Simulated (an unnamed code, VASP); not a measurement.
Two plane-wave programs on Sn

```
Sn
1.0
     0.00000    3.37271    3.37271
     3.37271    0.00000    3.37271
     3.37271    3.37271    0.00000
Sn
2
Cartesian
  3.3727 3.3727 3.3727
  5.0591 5.0591 5.0591
```

Alike in both runs: task single point; functional PBE; k mesh 14 × 14 × 14; occupations fermi-dirac, width 0.1 eV; no spin polarisation.

|  | VASP | unnamed code |
| --- | --- | --- |
| version | VASP 6.6.1 | unnamed code |
| potentials or method | VASP PAW PBE potentials, release 64 (Sn_d) | plane waves (420 eV) with PAW, scalar-relativistic |
| plane-wave cutoff (eV) | 520 | 420 |
| valence electrons in the cell | 28 | 28 |

```csv
,VASP,unnamed code,unnamed code less VASP
pressure (GPa),-1.3,-1.3,+0.04
```
